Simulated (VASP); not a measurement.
Runs of VASP 6.6.1 on NaCl. The structure is that of space group P4/mmm (No. 123), or close to it. The cells are those of the table. 

| cell | gap on the mesh (eV) | pressure (GPa) |
| --- | --- | --- |
| a = 3.120, b = 3.120, c = 4.412 Å, 2 atoms | 1.03 | 0.8 |
| a = 3.805, b = 3.805, c = 2.968 Å, 2 atoms | (b) | 0.6 |
| a = 3.697, b = 3.697, c = 3.143 Å, 2 atoms | 2.69 | (d) |
| a = 3.931, b = 3.931, c = 2.779 Å, 2 atoms | 0.28 | (a) |
| a = 4.043, b = 4.043, c = 2.628 Å, 2 atoms | none | 5.6 |
| a = 3.059, b = 3.059, c = 4.589 Å, 2 atoms | 0.22 | (c) |
| a = 3.296, b = 3.296, c = 3.955 Å, 2 atoms | 2.85 | -0.7 |
| a = 3.601, b = 3.601, c = 3.313 Å, 2 atoms | 3.37 | -1.1 |
| a = 3.393, b = 3.393, c = 3.732 Å, 2 atoms | 3.48 | -1.1 |
| a = 3.209, b = 3.209, c = 4.172 Å, 2 atoms | 2.05 | -0.1 |

Alike in all rows: task single point; level PBEsol; potentials or basis VASP PAW PBE potentials, release 64 (Na_pv, Cl); no spin polarisation; k mesh 8 × 8 × 8; cutoff (eV) 500; smearing gaussian 0.05 eV.

Fill in the values left out.

(a) 3.0; (b) 1.70; (c) 1.6; (d) -0.6.

Caveats: the PAW data sets were made with another functional, which shifts forces and pressure a little; semilocal functionals underestimate gaps, and a narrow one can read as zero (at least some runs); the stress differs along the axes, from -17 to 10 GPa (at least some runs); the stress differs along the axes, from -7 to 15 GPa (at least some runs); the stress differs along the axes, from -5 to 8 GPa (at least some runs); the stress differs along the axes, from -9 to 27 GPa (at least some runs); the stress differs along the axes, from -9 to 34 GPa (at least some runs).

A k mesh can miss the band edges.

A gap of «none» marks levels without a gap at the run's occupations.

Time and hardware: 10 timed runs behind this (PBEsol single point; inputs of 2 atoms) took 12 to 22 s of wall time each (median 16 s), on one MPI rank of Intel Xeon Platinum 8375C (Ice Lake). Launch command: `mpirun -np 1 vasp_std > vasp.out`. The hosts were shared with other jobs.
